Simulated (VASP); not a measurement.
Wanted: the native input for a VASP 6.6.1 run.

| Item | Value |
| --- | --- |
| Task | single point |
| Functional | PBE |
| Potentials or basis | VASP PAW PBE potentials, release 64 (Ti_sv, Al, B) |
| Cutoff | 500 eV |
| k mesh | 4 × 4 × 4 |
| Occupations | gaussian, width 0.2 eV |
| Spin | no spin polarisation |
| Dipole correction | no |
| Further INCAR settings | ALGO = Normal; EDIFF = 1e-06; NBANDS = 33 |

The structure of Ti3AlB3 lies in POSCAR:

```
Ti3AlB3
1.0
    3.8762371178      0.0000000000      0.0000000000
    0.0000000000      3.9105215596      2.9996904707
    0.0000000000     -3.9105215596      2.9996904707
Ti Al B
3 1 3
Direct
    0.5000000000      0.8861184892      0.4968477266
    0.5000000000      0.4968477266      0.8861184892
    0.5000000000      0.3413075436      0.3413075436
    0.0000000000      1.0272661397      1.0272661397
    0.0000000000      0.5791548175      0.3456703892
    0.0000000000      0.3456703892      0.5791548175
    0.5000000000     -0.0266712858     -0.0266712858
```

The cell was generated, and may not be a known phase.

These files were run (other wordings do the same):

INCAR

```
SYSTEM = Ti3AlB3
PREC = Accurate ; ENCUT = 500
EDIFF = 1E-6 ; ISMEAR = 0
SIGMA = 0.2 ; LREAL = .False.
LASPH = .True. ; NELM = 120
ALGO = Normal ; ISIF = 2
LWAVE = .False. ; LCHARG = .False.
GGA = PE ; NBANDS = 33
GGA_COMPAT = .False.
```

KPOINTS

```
Automatic mesh
0
Gamma
  4 4 4
  0 0 0
```

Potentials or basis: VASP PAW PBE potentials, release 64 (Ti_sv, Al, B).

Launch:

```console
$ cat potpaw_PBE.64/Ti_sv/POTCAR potpaw_PBE.64/Al/POTCAR potpaw_PBE.64/B/POTCAR > POTCAR
$ mpirun -np 1 vasp_std > vasp.out
```

Results of the run:

```json
{
 "Pressure": "0.1 GPa",
 "Largest force": "0.061 eV/Å",
 "Band gap on the k mesh": "zero (bands 24 and 25 overlap by 0.26 eV)"
}
```

Caveat: the k points lie up to 0.41 Å⁻¹ apart.

It took 38 s on 1 thread of Intel Xeon 8481C (shared host), peak memory 0.21 GiB.
